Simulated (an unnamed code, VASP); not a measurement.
This is a calculation of HfC for the unnamed code.

input.yaml

```yaml
crystal:
  lattice:
    - [0.0, 2.325, 2.325]
    - [2.325, 0.0, 2.325]
    - [2.325, 2.325, 0.0]
  atoms:
    - { symbol: Hf, position: [0.5, 0.5, 0.5] }
    - { symbol: C, position: [0.0, 0.0, 0.0] }
hamiltonian:
  xc: hse06
  pseudopotentials: { kind: paw }
kpoints:
  mp_grid: { grid: [5, 5, 5] }
scf:
  occupations: { method: fermi_dirac, width: 0.05 }
output:
  forces: true
  stress: true
relax:
  f_tol: 0.01
  max_steps: 40
  cell: { stress_tol: 0.05 }
```

Potentials or basis: unnamed-code PAW.

The run is started by

```console
$ dft run input.yaml --threads 2 --pin off --max-ram 5632MiB --backend cpu --events-out ev --progress --plain --runs-dir out
```

Task: Set up the same calculation for VASP 6.6.1. Potentials there: VASP PAW PBE potentials, release 64 (Hf_pv, C).

Result: As run (the cutoff follows the program's own potentials):

File POSCAR:

```
HfC
1.0
    0.0000000000      2.3250000000      2.3250000000
    2.3250000000      0.0000000000      2.3250000000
    2.3250000000      2.3250000000      0.0000000000
Hf C
1 1
Direct
    0.5000000000      0.5000000000      0.5000000000
    0.0000000000      0.0000000000      0.0000000000
```

Contents of INCAR.step1:

```
ALGO = Normal
EDIFF = 1E-5
ENCUT = 600
GGA = PE
ISMEAR = -1
LASPH = T
LCHARG = F
LREAL = F
LWAVE = T
NBANDS = 14
NELM = 100
PREC = Accurate
SIGMA = 0.05
```

File INCAR.step2:

```
ALGO = Normal
EDIFF = 1E-6
EDIFFG = -0.01
ENCUT = 600
GGA = PE
HFSCREEN = 0.2079
IBRION = 2
ISIF = 3
ISMEAR = -1
ISTART = 1
LASPH = T
LCHARG = F
LHFCALC = T
LREAL = F
LWAVE = F
NELM = 100
NSW = 60
PREC = Accurate
PRECFOCK = Normal
SIGMA = 0.05
```

Contents of KPOINTS:

```
k-points
0
Gamma
  5 5 5
```

Potentials or basis: VASP PAW PBE potentials, release 64 (Hf_pv, C).

The run is started by

```bash
$ cat potpaw_PBE.64/Hf_pv/POTCAR potpaw_PBE.64/C/POTCAR > POTCAR
$ cp INCAR.step1 INCAR
$ mpirun -np 1 vasp_std > vasp.out
$ cp INCAR.step2 INCAR
$ mpirun -np 1 vasp_std > vasp.out
```

Both were run:

|  | VASP | unnamed code | unnamed code less VASP |
| --- | --- | --- | --- |
| gap on the k mesh at the Fermi level, each at its own relaxed structure (eV) | none | none | - |
| relaxed volume (Å³/atom) | 12.38 | 12.53 | +0.150 |
| relaxed length of the cell vector where the two differ most in proportion (Å) | 3.271 | 3.285 | +0.0132 |

A gap of «none» marks a metal or a gap that the smearing closes. VASP's potentials hold 14 valence electrons a cell and the unnamed code's 30, so a difference there can come from the potentials and not from the codes.

The k mesh is coarse, so the values compare programs but aren't converged. Neither program's run includes spin-orbit coupling. Noted on the unnamed code's run: the plane-wave basis is chosen anew once the cell has moved, so the energies of steps on either side of that aren't comparable.

Run times:

|  | unnamed code | VASP |
| --- | --- | --- |
| wall time | 36 s | not given |
| run on | 2 threads | 1 core |
| processor | Intel Xeon Platinum 8488C (Sapphire Rapids) | Intel Xeon Platinum 8488C (Sapphire Rapids) |
| launch command | `dft run input.yaml --threads 2 --pin off --max-ram 5632MiB --backend cpu --events-out ev --progress --plain --runs-dir out` | `mpirun -np 1 vasp_std > vasp.out` |

Each run was timed once on a host shared with other jobs, which can slow it. The unnamed code's time covers its whole relaxation, of 4 steps. The unnamed code was a development build.
